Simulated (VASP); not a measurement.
# PtSe2 (P-3m1) in VASP: further runs

The runs below take PtSe2 through single point, with revPBE, PBE+D4, RPBE+D4.

All numbers are computed with VASP 6.6.1; they aren't measurements. Logs are shortened: lines on timing, memory, paths and dates and some standing lists are left out, and cuts for length are marked.

## Step 1: The cell of the first run

Symmetry: P-3m1, No. 164, trigonal system. Conventional cell: a = 3.766 Å, b = 3.766 Å, c = 7.384 Å, α = 90.00°, β = 90.00°, γ = 120.00°. Pt (site symmetry -3m) has 6 Se at 2.54 Å within 3.4 Å. Se (site symmetry 3m) has 3 Pt at 2.54 Å and 3 Se at 3.40 Å within 3.5 Å.

## Step 2: Single point, revPBE (30.24 Å³/atom)

Input file INCAR:

```
PREC     = Accurate       # precision mode
ENCUT    = 500            # plane-wave cutoff, eV
EDIFF    = 1E-6           # SCF threshold, eV
ISMEAR   = 0              # smearing method
SIGMA    = 0.05           # smearing width, eV
LREAL    = F              # projectors in reciprocal space
LASPH    = T              # aspherical terms in the spheres
NELM     = 120            # most SCF steps
ALGO     = Normal         # electronic algorithm
ISIF     = 2              # what is computed and relaxed
LWAVE    = F              # write WAVECAR
LCHARG   = T              # write CHGCAR
GGA      = RE             # functional
LELF     = T              # ELF
LVHAR    = T            
NBANDS   = 18             # bands
GGA_COMPAT= F
```

Input file KPOINTS:

```
Automatic mesh
0
Gamma
  8 8 6
```

Input file POSCAR:

```
PtSe2
1.0
    3.7664749868      0.0000000001      0.0000000000
   -1.8832374935      3.2618630212      0.0000000000
    0.0000000000      0.0000000000      7.3841919378
Pt Se
1 2
Direct
    0.0000000000      0.0000000000      0.0000000000
    0.3333333333      0.6666666667      0.1773741581
    0.6666666667      0.3333333333      0.8226258419
```

Potentials or basis: VASP PAW PBE potentials, release 64 (Pt, Se).

Command:

```console
cat potpaw_PBE.64/Pt/POTCAR potpaw_PBE.64/Se/POTCAR > POTCAR
mpirun -np 1 vasp_std > vasp.out
```

OUTCAR:

```text
PREC = Accurate
   ENCUT = 500
   EDIFF = 1E-6
   ISMEAR = 0
   LREAL = F
   LASPH = T
   NELM = 120
   ISIF = 2
   GGA = RE

 ion  position               nearest neighbor table
   1  0.000  0.000  0.000-   2 2.54   3 2.54   2 2.54   3 2.54   3 2.54   2 2.54
   2  0.333  0.667  0.177-   1 2.54   1 2.54   1 2.54
   3  0.667  0.333  0.823-   1 2.54   1 2.54   1 2.54

  LATTYP: Found a hexagonal cell.
 ALAT       =     3.7664749868
 C/A-ratio  =     1.9605047063

  Lattice vectors:

 A1 = (   3.7664749868,   0.0000000001,   0.0000000000)
 A2 = (  -1.8832374935,   3.2618630212,   0.0000000000)
 A3 = (   0.0000000000,   0.0000000000,   7.3841919378)

Analysis of symmetry for initial positions (statically):
=====================================================================
 Subroutine PRICEL returns:
 Original cell was already a primitive cell.

 Routine SETGRP: Setting up the symmetry group for a
 hexagonal supercell.

 Subroutine GETGRP returns: Found 12 space group operations
 (whereof 12 operations were pure point group operations)
 out of a pool of 24 trial point group operations.

The static configuration has the point symmetry D_3d.

Analysis of symmetry for dynamics (positions and initial velocities):
=====================================================================
 Subroutine PRICEL returns:
 Original cell was already a primitive cell.

 Routine SETGRP: Setting up the symmetry group for a
 hexagonal supercell.

 Subroutine GETGRP returns: Found 12 space group operations
 (whereof 12 operations were pure point group operations)
 out of a pool of 24 trial point group operations.

The dynamic configuration has the point symmetry D_3d.

 Subroutine INISYM returns: Found 12 space group operations
 (whereof 12 operations are pure point group operations),
 and found     1 'primitive' translations

----------------------------------------------------------------------------------------

                                     Primitive cell

  volume of cell :      90.7202

  direct lattice vectors                    reciprocal lattice vectors
     3.766474987  0.000000000  0.000000000     0.265500237  0.153286633  0.000000000
    -1.883237494  3.261863021  0.000000000    -0.000000000  0.306573266  0.000000000
     0.000000000  0.000000000  7.384191938     0.000000000  0.000000000  0.135424432

  length of vectors
     3.766474987  3.766474987  7.384191938     0.306573266  0.306573266  0.135424432

  position of ions in fractional coordinates (direct lattice)
     0.000000000  0.000000000  0.000000000
     0.333333333  0.666666667  0.177374158
     0.666666667  0.333333333  0.822625842

  ion indices of the primitive-cell ions
   primitive index   ion index
                 1           1
                 2           2
                 3           3

----------------------------------------------------------------------------------------

 KPOINTS: Automatic mesh

Automatic generation of k-mesh.
 Grid dimensions read from file:
 generate k-points for:    8    8    6

 Generating k-lattice:

  Cartesian coordinates                     Fractional coordinates (reciprocal lattice)
     0.033187530  0.019160829  0.000000000     0.125000000  0.000000000  0.000000000
    -0.000000000  0.038321658  0.000000000    -0.000000000  0.125000000  0.000000000
     0.000000000  0.000000000  0.022570739     0.000000000  0.000000000  0.166666667

  Length of vectors
     0.038321658  0.038321658  0.022570739

  Shift w.r.t. Gamma in fractional coordinates (k-lattice)
     0.000000000  0.000000000  0.000000000

 Subroutine IBZKPT returns following result:
 ===========================================

 Found     50 irreducible k-points:

 Following reciprocal coordinates:
            Coordinates               Weight
  0.000000  0.000000  0.000000      1.000000
  0.125000  0.000000  0.000000      6.000000
  0.250000  0.000000  0.000000      6.000000
  0.375000  0.000000  0.000000      6.000000
  0.500000  0.000000  0.000000      3.000000
  0.125000  0.125000  0.000000      6.000000
[... 16 lines left out ...]
 -0.125000  0.500000  0.166667     12.000000
  0.250000  0.250000  0.166667     12.000000
 [... further k-points ...]
   k-points           NKPTS =     50   k-points in BZ     NKDIM =     50   number of bands    NBANDS=     18
   number of dos      NEDOS =    301   number of ions     NIONS =      3
   total plane-waves  NPLWV =  42336
   dimension x,y,z NGX =    28 NGY =   28 NGZ =   54
   dimension x,y,z NGXF=    56 NGYF=   56 NGZF=  108
   ions per type =               1   2
   NGX,Y,Z   is equivalent  to a cutoff of  12.36, 12.36, 12.16 a.u.
   NGXF,Y,Z  is equivalent  to a cutoff of  24.72, 24.72, 24.31 a.u.
 SYSTEM =  unknown system
   PREC   = accura    normal or accurate (medium, high low for compatibility)
   ISTART =      0    job   : 0-new  1-cont  2-samecut
   ICHARG =      2    charge: 1-file 2-atom 10-const
   ISPIN  =      1    spin polarized calculation?
[... 26 lines left out ...]
  volume/ion in A,a.u.               =      30.24       204.07
  Fermi-wavevector in a.u.,A,eV,Ry     =   1.020895  1.929212 14.180357  1.042227
  Thomas-Fermi vector in A             =   2.154490
   LORBIT       =      0    0 simple, 1 ext, 2 COOP (PROOUT), +10 PAW based schemes
   GGA     = RE    functional components
   LHFCALC =     F    Hartree Fock is set to
   AEXX    =    0.0000 exact exchange contribution
   IVDW    =     0    specifies the selected vdW correction
   LEPSILON=     F    determine dielectric tensor
   LRPA    =     F    only Hartree local field effects (RPA)
 non-spin polarized calculation
 Gauss-broadening in eV      SIGMA  =   0.05
  energy-cutoff  :      500.00
  volume of cell :       90.72
 maximum number of plane-waves:      2326
 NGX is ok and might be reduce to    28

 number of electron      21.9999998 magnetization

 Free energy of the ion-electron system (eV)
  ---------------------------------------------------
  ext. energy  EPLUGINS =         0.00000000
  ---------------------------------------------------
  free energy    TOTEN  =       -13.27150910 eV

  energy without entropy =      -13.27150910  energy(sigma->0) =      -13.27150910

 E-fermi :   2.1694     XC(G=0):  -7.9666

 val. band max:        1.8892954577   @ k =   0.1250   0.1250   0.0000
 cond. band min:       3.0610621936   @ k =  -0.0000   0.2500   0.3333
 fundamental gap:      1.1717667359
 Fermi energy:         2.1694090789

 k-point     1 :       0.0000    0.0000    0.0000
  band No.  band energies     occupation
      1     -12.0269      2.00000
      2     -10.2864      2.00000
      3      -3.1496      2.00000
      4      -3.1496      2.00000
      5      -3.1470      2.00000
      6      -0.9425      2.00000
[... 10 lines left out ...]
     17      10.1336      0.00000
     18      10.1336      0.00000

 k-point     2 :       0.1250    0.0000    0.0000
  band No.  band energies     occupation
      1     -11.8706      2.00000
      2     -10.3006      2.00000
      3      -3.1572      2.00000
      4      -3.0537      2.00000
      5      -2.9893      2.00000
      6      -1.1861      2.00000
[... 10 lines left out ...]
     17      10.6977      0.00000
     18      10.7214      0.00000

 k-point     3 :       0.2500    0.0000    0.0000
  band No.  band energies     occupation
      1     -11.4499      2.00000
      2     -10.3413      2.00000
      3      -3.1371      2.00000
      4      -2.8419      2.00000
      5      -2.6562      2.00000
      6      -1.9416      2.00000
[... 10 lines left out ...]
     17      10.8910      0.00000
     18      11.6827      0.00000

 k-point     4 :       0.3750    0.0000    0.0000
  band No.  band energies     occupation
      1     -10.9318      2.00000
      2     -10.4038      2.00000
      3      -3.6549      2.00000
      4      -2.7092      2.00000
      5      -2.4806      2.00000
      6      -1.7748      2.00000
[... 375 lines left out ...]
      4      -2.7866      2.00000
      5      -2.1440      2.00000
      6      -1.6556      2.00000
[... 10 lines left out ...]
     17      10.6500      0.00000
     18      10.8313      0.00000

 k-point    23 :      -0.1250    0.5000    0.1667
  band No.  band energies     occupation
      1     -10.6740      2.00000
      2     -10.4428      2.00000
      3      -3.8319      2.00000
      4      -2.7897      2.00000
      5      -2.1562      2.00000
      6      -1.6375      2.00000
[... 10 lines left out ...]
     17      10.7265      0.00000
     18      11.1514      0.00000

 k-point    24 :       0.2500    0.2500    0.1667
  band No.  band energies     occupation
      1     -10.7035      2.00000
      2     -10.4177      2.00000
      3      -3.4162      2.00000
      4      -2.8326      2.00000
      5      -2.4834      2.00000
      6      -1.7660      2.00000
[... 10 lines left out ...]
     17      10.8167      0.00000
     18      11.2048      0.00000

 [... further k-points ...]

------------------------ aborting loop because EDIFF is reached ----------------------------------------

  FORCE on cell =-STRESS in cart. coord.  units (eV):
  Direction    XX          YY          ZZ          XY          YZ          ZX
  --------------------------------------------------------------------------------------
  -------------------------------------------------------------------------------------
  Total        0.0851814      0.0851814      0.0798297     -0.0000000     -0.0000000      0.0000000
  in kB        1.5043585      1.5043585      1.4098453     -0.0000000     -0.0000000      0.0000000
  external PRESSURE =       1.4728541 kB  Pullay stress =       0.0000000 kB

 VOLUME and BASIS-vectors are now :
 -----------------------------------------------------------------------------
  energy-cutoff  :      500.00
  volume of cell :       90.72
      direct lattice vectors                 reciprocal lattice vectors
     3.766474987  0.000000000  0.000000000     0.265500237  0.153286633  0.000000000
    -1.883237494  3.261863021  0.000000000    -0.000000000  0.306573266  0.000000000
     0.000000000  0.000000000  7.384191938     0.000000000  0.000000000  0.135424432

 POSITION                                       TOTAL-FORCE (eV/Angst)
 -----------------------------------------------------------------------------------
      0.00000      0.00000      0.00000         0.000000      0.000000     -0.000000
     -0.00000      2.17458      1.30976        -0.000000      0.000000     -0.004405
      1.88324      1.08729      6.07443         0.000000     -0.000000      0.004405
 -----------------------------------------------------------------------------------
    total drift:                                0.000000     -0.000000     -0.000000

  FREE ENERGIE OF THE ION-ELECTRON SYSTEM (eV)
  ---------------------------------------------------
  free  energy   TOTEN  =       -13.2715091014 eV

  energy  without entropy=      -13.2715091014  energy(sigma->0) =      -13.27150910
```

Wall time 54 s (1 thread of Intel Xeon 8481C, shared host); peak memory 0.24 GiB.

Results:

| Item | Value |
| --- | --- |
| Free energy | -13.2715 eV |
| Pressure | 0.1 GPa |
| Largest force | 0.004 eV/Å |
| Band gap on the k mesh | 1.17 eV (least direct gap 1.38 eV) |

Forces in eV/Å, atoms in the order of the input:
```
Pt   0.000  0.000  0.000
Se   0.000  0.000 -0.004
Se   0.000  0.000  0.004
```

Caveat: the PAW data sets were made with another functional, which shifts forces and pressure a little; spin-orbit coupling is left out, which moves the levels of the heavy elements; this functional lacks dispersion, which binds layers or chains, so the pressure and a relaxed spacing across them are unreliable.

## Step 3: Single point, PBE+D4 (19.75 Å³/atom)

This run uses another cell than the first one, of 19.75 Å³/atom.

Input file INCAR:

```
SYSTEM = PtSe2
  PREC = Accurate
  ENCUT = 500
  EDIFF = 1E-6
  ISMEAR = 0
  SIGMA = 0.05
  LREAL = .False.
  LASPH = .True.
  NELM = 120
  ALGO = Normal
  ISIF = 2
  LWAVE = .False.
  LCHARG = .True.
  GGA = PE
  IVDW = 13
  LELF = .True.
  LVHAR = .True.
  NBANDS = 18
  GGA_COMPAT = .False.
```

Input file KPOINTS:

```
regular mesh
0
Gamma
  8 8 6
  0 0 0
```

Input file POSCAR:

```
PtSe2
1.0
    3.7734975384      0.0000000001      0.0000000000
   -1.8867487693      3.2679447293      0.0000000000
    0.0000000000      0.0000000000      4.8039644921
Pt Se
1 2
Direct
    0.0000000000      0.0000000000      0.0000000000
    0.3333333333      0.6666666667      0.2663956085
    0.6666666667      0.3333333333      0.7336043915
```

Potentials or basis: VASP PAW PBE potentials, release 64 (Pt, Se).

Command:

```console
cat potpaw_PBE.64/Pt/POTCAR potpaw_PBE.64/Se/POTCAR > POTCAR
mpirun -np 1 vasp_std > vasp.out
```

It took 32 s on 1 thread of Intel Xeon 8481C, shared host; peak memory 0.21 GiB.

The run converged. Its results:

| Quantity | Value |
| --- | --- |
| Free energy | -15.7430 eV |
| Pressure | 0.1 GPa |
| Largest force | 0.006 eV/Å |
| Band gap on the k mesh | zero (bands 11 and 12 overlap by 0.83 eV) |
| Dispersion energy per atom | -0.515 eV |

Forces in eV/Å, atoms in the order of the input:
```
Pt   0.000  0.000  0.000
Se   0.000  0.000  0.006
Se   0.000  0.000 -0.006
```

Levels at points of the mesh, in eV from the Fermi level:
```
           k point  band 9  band 10  band 11  band 12  band 13  band 14
(0.00, 0.00, 0.00)   -1.01    -1.01     0.80     1.04     1.04     3.34
(0.50, 0.00, 0.00)   -3.31    -3.25    -2.91     0.49     2.51     5.05
(0.00, 0.00, 0.50)   -1.74    -1.74    -1.71     2.33     2.33     5.01
(0.50, 0.00, 0.50)   -3.06    -2.58    -1.09     0.59     1.46     4.93
```

Caveat: spin-orbit coupling is left out, which moves the levels of the heavy elements.

## Step 4: Single point, PBE+D4 (18.96 Å³/atom)

This run uses another cell than the first one, of 18.96 Å³/atom.

Input file INCAR:

```
  PREC = Accurate
  ENCUT = 500
  EDIFF = 1E-6
  ISMEAR = 0
  SIGMA = 0.05
  LREAL = False
  LASPH = True
  NELM = 120
  ALGO = Normal
  ISIF = 2
  LWAVE = False
  LCHARG = True
  GGA = PE
  IVDW = 13
  LELF = True
  LVHAR = True
  NBANDS = 18
  GGA_COMPAT = False
```

Input file KPOINTS:

```
Automatic mesh
0
Gamma
  8 8 6
```

Input file POSCAR:

```
PtSe2
1.0
    3.7546509015      0.0000000001      0.0000000000
   -1.8773254508      3.2516230630      0.0000000000
    0.0000000000      0.0000000000      4.6582204398
Pt Se
1 2
Direct
    0.0000000000      0.0000000000      0.0000000000
    0.3333333333      0.6666666667      0.2729497240
    0.6666666667      0.3333333333      0.7270502760
```

Command:

```console
cat potpaw_PBE.64/Pt/POTCAR potpaw_PBE.64/Se/POTCAR > POTCAR
mpirun -np 1 vasp_std > vasp.out
```

It took 38 s on 1 thread of Intel Xeon 8481C, shared host; peak memory 0.2 GiB.

The run converged. Its results:

| Item | Value |
| --- | --- |
| Free energy | -15.7201 eV |
| Pressure | 3.2 GPa |
| Largest force | 0.008 eV/Å |
| Band gap on the k mesh | zero (bands 11 and 12 overlap by 0.94 eV) |
| Dispersion energy per atom | -0.536 eV |

Forces in eV/Å, atoms in the order of the input:
```
Pt   0.000  0.000  0.000
Se   0.000  0.000  0.008
Se   0.000  0.000 -0.008
```

Levels at points of the mesh, in eV from the Fermi level:
```tsv
k point	band 8	band 9	band 10	band 11	band 12	band 13	band 14	band 15
(0.00, 0.00, 0.00)	-2.47	-0.99	-0.99	0.92	0.92	0.95	3.21	4.32
(0.50, 0.00, 0.00)	-3.54	-3.34	-3.28	-2.95	0.50	2.75	5.29	6.34
(0.00, 0.00, 0.50)	-2.93	-1.90	-1.90	-1.69	2.50	2.50	5.12	6.50
(0.50, 0.00, 0.50)	-3.37	-3.08	-2.53	-1.01	0.46	1.58	5.01	5.32
```

Caveat: the cell stands under pressure; spin-orbit coupling is left out, which moves the levels of the heavy elements.

## Step 5: Single point, RPBE+D4 (18.33 Å³/atom)

This run uses another cell than the first one, of 18.33 Å³/atom.

Input file INCAR:

```
SYSTEM = PtSe2
PREC     = Accurate       ! precision mode
ENCUT    = 500            ! plane-wave cutoff, eV
EDIFF    = 1E-6           ! SCF threshold, eV
ISMEAR   = 0              ! smearing method
SIGMA    = 0.05           ! smearing width, eV
LREAL    = .False.        ! projectors in reciprocal space
LASPH    = .True.         ! aspherical terms in the spheres
NELM     = 120            ! most SCF steps
ALGO     = Normal         ! electronic algorithm
ISIF     = 2              ! what is computed and relaxed
LWAVE    = .False.        ! write WAVECAR
LCHARG   = .False.        ! write CHGCAR
GGA      = RP             ! functional
IVDW     = 13             ! dispersion correction
NBANDS   = 18             ! bands
GGA_COMPAT= .False.
```

Input file KPOINTS:

```
regular mesh
0
Gamma
  8 8 6
  0 0 0
```

Input file POSCAR:

```
PtSe2
1.0
    3.7370977177      0.0000000001      0.0000000000
   -1.8685488589      3.2364215598      0.0000000000
    0.0000000000      0.0000000000      4.5460714997
Pt Se
1 2
Direct
    0.0000000000      0.0000000000      0.0000000000
    0.3333333333      0.6666666667      0.2788904099
    0.6666666667      0.3333333333      0.7211095901
```

Command:

```console
cat potpaw_PBE.64/Pt/POTCAR potpaw_PBE.64/Se/POTCAR > POTCAR
mpirun -np 1 vasp_std > vasp.out
```

Wall time 38 s (1 thread of Intel Xeon 8481C, shared host); peak memory 0.2 GiB.

The run converged. Its results:

- Free energy: -15.8319 eV
- Pressure: 3.8 GPa
- Largest force: 0.008 eV/Å
- Band gap on the k mesh: zero (bands 11 and 12 overlap by 0.79 eV)
- Dispersion energy per atom: -1.108 eV

Forces on the atoms (eV/Å):
```
Pt   0.000  0.000  0.000
Se   0.000  0.000  0.008
Se   0.000  0.000 -0.008
```

Levels at points of the mesh, in eV from the Fermi level:
| k point | band 7 | band 8 | band 9 | band 10 | band 11 | band 12 | band 13 | band 14 | band 15 | band 16 |
| --- | --- | --- | --- | --- | --- | --- | --- | --- | --- | --- |
| (0.00, 0.00, 0.00) | -3.89 | -2.51 | -1.00 | -1.00 | 0.76 | 0.76 | 0.99 | 3.19 | 4.57 | 7.28 |
| (0.50, 0.00, 0.00) | -4.20 | -3.43 | -3.40 | -3.34 | -3.01 | 0.49 | 2.94 | 5.50 | 6.52 | 7.11 |
| (0.00, 0.00, 0.50) | -3.99 | -2.94 | -2.09 | -2.09 | -1.70 | 2.61 | 2.61 | 5.25 | 6.45 | 6.45 |
| (0.50, 0.00, 0.50) | -3.43 | -3.43 | -3.13 | -2.50 | -0.99 | 0.31 | 1.69 | 5.13 | 5.63 | 8.30 |

Caveat: the cell stands under pressure; the dispersion term is far too large for a dense solid, which distorts pressure and volume; the PAW data sets were made with another functional, which shifts forces and pressure a little; spin-orbit coupling is left out, which moves the levels of the heavy elements.

## Step 6: The runs side by side

| level | cell | gap on the mesh (eV) | pressure (GPa) | largest force (eV/Å) |
| --- | --- | --- | --- | --- |
| revPBE | a = 3.766, b = 3.766, c = 7.384 Å, angles 90.0, 90.0, 120.0°, 3 atoms, atomic positions A | 1.17 | 0.1 | - |
| PBE+D4 | a = 3.773, b = 3.773, c = 4.804 Å, angles 90.0, 90.0, 120.0°, 3 atoms, atomic positions B | none | 0.1 | 0.01 |
| PBE+D4 | a = 3.755, b = 3.755, c = 4.658 Å, angles 90.0, 90.0, 120.0°, 3 atoms, atomic positions C | none | 3.2 | 0.01 |
| RPBE+D4 | a = 3.737, b = 3.737, c = 4.546 Å, angles 90.0, 90.0, 120.0°, 3 atoms, atomic positions D | none | 3.8 | 0.01 |

Alike in all rows: task single point; potentials or basis VASP PAW PBE potentials, release 64 (Pt, Se); no spin polarisation; k mesh 8 × 8 × 6; cutoff (eV) 500; smearing gaussian 0.05 eV.

Caveats: spin-orbit coupling is left out, which moves the levels of the heavy elements; the PAW data sets were made with another functional, which shifts forces and pressure a little (at least some runs); the cell stands under pressure (at least some runs); this functional lacks dispersion, which binds layers or chains, so the pressure and a relaxed spacing across them are unreliable (at least some runs); the dispersion term is far too large for a dense solid, which distorts pressure and volume (at least some runs).

Total energies depend on the potentials used, so only differences within one code and one set of settings carry meaning.

The gap in the log of VASP goes by the Fermi energy; the results here count the filled bands.